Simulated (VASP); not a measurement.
# RuBrCl in VASP: settings compared, part 3 of 3

VASP 6.6.1. Earlier steps stand in the parts before.

**6. Single point, PBE**

This run uses another cell than the first one.

INCAR reads:

```
SYSTEM = RuBrCl
PREC = Accurate ; ENCUT = 520
EDIFF = 1E-6 ; ISMEAR = -1
SIGMA = 0.02 ; LREAL = .FALSE.
LASPH = .TRUE. ; NELM = 60
ALGO = Normal ; ISIF = 2
LWAVE = .FALSE. ; LCHARG = .TRUE.
LDIPOL = .TRUE. ; IDIPOL = 3
DIPOL = 0.5 0.5 0.300 ; GGA = PE
LELF = .TRUE. ; LVHAR = .TRUE.
LVACPOTAV = .TRUE. ; NBANDS = 21
```

KPOINTS reads:

```
regular mesh
0
G
  12 12 1
  0 0 0
```

POSCAR reads:

```
RuBrCl
1.0
    3.6954924222      0.0000000000      0.0000000000
   -1.8477462111      3.2003903171      0.0000000000
    0.0000000000      0.0000000000     29.9556252544
Ru Cl Br
1 1 1
Direct
    0.0000000000      0.0000000000      0.3011555059
    0.3333333333      0.6666666667      0.3423622978
    0.6666666667      0.3333333333      0.2578154107
```

Potentials or basis: VASP PAW PBE potentials, release 64 (Ru_pv, Cl, Br).

On the command line:

```console
cat potpaw_PBE.64/Ru_pv/POTCAR potpaw_PBE.64/Cl/POTCAR potpaw_PBE.64/Br/POTCAR > POTCAR
mpirun -np 1 vasp_std > vasp.out
```

OUTCAR:

```text
SYSTEM = RuBrCl
   PREC = Accurate
   ENCUT = 520
   EDIFF = 1E-6
   ISMEAR = -1
   LREAL = .FALSE.
   LASPH = .TRUE.
   NELM = 60
   ISIF = 2
   GGA = PE

 ion  position               nearest neighbor table
   1  0.000  0.000  0.301-   2 2.46   2 2.46   2 2.46   3 2.50   3 2.50   3 2.50
   2  0.333  0.667  0.342-   1 2.46   1 2.46   1 2.46
   3  0.667  0.333  0.258-   1 2.50   1 2.50   1 2.50

  LATTYP: Found a hexagonal cell.
 ALAT       =     3.6954924222
 C/A-ratio  =     8.1059901718

  Lattice vectors:

 A1 = (   3.6954924222,   0.0000000000,   0.0000000000)
[... 642 lines left out ...]
  --------------------------------------------------------------------------------------
  -------------------------------------------------------------------------------------
  Total       -0.0034980     -0.0034980     -0.0117287      0.0000000      0.0000000     -0.0000000
  in kB       -0.0158189     -0.0158189     -0.0530403      0.0000000      0.0000000     -0.0000000
  external PRESSURE =      -0.0282260 kB  Pullay stress =       0.0000000 kB

 VOLUME and BASIS-vectors are now :
 -----------------------------------------------------------------------------
  energy-cutoff  :      520.00
  volume of cell :      354.29
      direct lattice vectors                 reciprocal lattice vectors
     3.695492422  0.000000000  0.000000000     0.270599932  0.156230944  0.000000000
    -1.847746211  3.200390317  0.000000000     0.000000000  0.312461888  0.000000000
     0.000000000  0.000000000 29.955625254     0.000000000  0.000000000  0.033382712

 POSITION                                       TOTAL-FORCE (eV/Angst)
 -----------------------------------------------------------------------------------
      0.00000      0.00000      9.02130         0.000000      0.000000      0.005097
     -0.00000      2.13359     10.25568         0.000000      0.000000      0.002372
      1.84775      1.06680      7.72302        -0.000000     -0.000000     -0.007470
 -----------------------------------------------------------------------------------
    total drift:                               -0.000000      0.000000      0.000335

  FREE ENERGIE OF THE ION-ELECTRON SYSTEM (eV)
  ---------------------------------------------------
  free  energy   TOTEN  =       -13.2067682037 eV

  energy  without entropy=      -13.2067682037  energy(sigma->0) =      -13.20676820

 vacuum level on the upper side and lower side of the slab         2.154         1.455
```

stdout:

```text
POSCAR found type information on POSCAR RuClBr
 POSCAR found :  3 types and       3 ions
 scaLAPACK will be used
 LDA part: xc-table for (Slater+PW92), standard interpolation
 POSCAR, INCAR and KPOINTS ok, starting setup
 FFT: planning ... GRIDC
 FFT: planning ... GRID_SOFT
 FFT: planning ... GRID
 WAVECAR not read
 entering main loop
 -----------------------------------------------------------------------------
|                                                                             |
|           W    W    AA    RRRRR   N    N  II  N    N   GGGG   !!!           |
|           W    W   A  A   R    R  NN   N  II  NN   N  G    G  !!!           |
|           W    W  A    A  R    R  N N  N  II  N N  N  G       !!!           |
|           W WW W  AAAAAA  RRRRR   N  N N  II  N  N N  G  GGG   !            |
|           WW  WW  A    A  R   R   N   NN  II  N   NN  G    G                |
|           W    W  A    A  R    R  N    N  II  N    N   GGGG   !!!           |
|                                                                             |
|     Did not find any points to average over, which means that no vacuum     |
|     field-free region was found. Please increase the size of  your cell     |
|     in the dimension of the dipole correction to obtain accurate            |
|     workfunction values.                                                    |
|                                                                             |
 -----------------------------------------------------------------------------
```

It took 6.2 min on 1 thread of Oxide Virtual Turin-like, shared host; peak memory 0.5 GiB.

Results:

* Free energy: -13.2068 eV
* Largest force: 0.007 eV/Å
* Band gap on the k mesh: 1.14 eV

Forces in eV/Å, atoms in the order of the input:
```
Ru   0.000  0.000  0.005
Cl   0.000  0.000  0.002
Br   0.000  0.000 -0.007
```

**7. Summary**

| level | potentials or basis | cell | smearing | gap on the mesh (eV) | largest force (eV/Å) |
| --- | --- | --- | --- | --- | --- |
| LDA | VASP PAW LDA potentials, release 64 (Ru_pv, Cl, Br) | a = 3.607, b = 3.607, c = 29.956 Å, angles 90.0, 90.0, 120.0°, 3 atoms, atomic positions A | fermi-dirac 0.02 eV | 1.11 | 0.03 |
| PBEsol | VASP PAW PBE potentials, release 64 (Ru_pv, Cl, Br) | a = 3.639, b = 3.639, c = 29.956 Å, angles 90.0, 90.0, 120.0°, 3 atoms, atomic positions B | fermi-dirac 0.02 eV | 1.14 | 0.02 |
| PBE | VASP PAW PBE potentials, release 64 (Ru_pv, Cl, Br) | a = 3.662, b = 3.662, c = 29.956 Å, angles 90.0, 90.0, 120.0°, 3 atoms, atomic positions C | fermi-dirac 0.02 eV | 1.15 | 0.14 |
| LDA | VASP PAW LDA potentials, release 64 (Ru_pv, Cl, Br) | a = 3.662, b = 3.662, c = 29.956 Å, angles 90.0, 90.0, 120.0°, 3 atoms, atomic positions C | gaussian 0.01 eV | 1.00 | 0.93 |
| PBE | VASP PAW PBE potentials, release 64 (Ru_pv, Cl, Br) | a = 3.695, b = 3.695, c = 29.956 Å, angles 90.0, 90.0, 120.0°, 3 atoms, atomic positions D | fermi-dirac 0.02 eV | 1.14 | 0.01 |

Alike in all rows: task single point; no spin polarisation; k mesh 12 × 12 × 1; cutoff (eV) 520.

Caveats: the PAW data sets were made with another functional, which shifts forces and pressure a little (at least some runs).

Absolute energies hang on the potentials; compare differences alone.
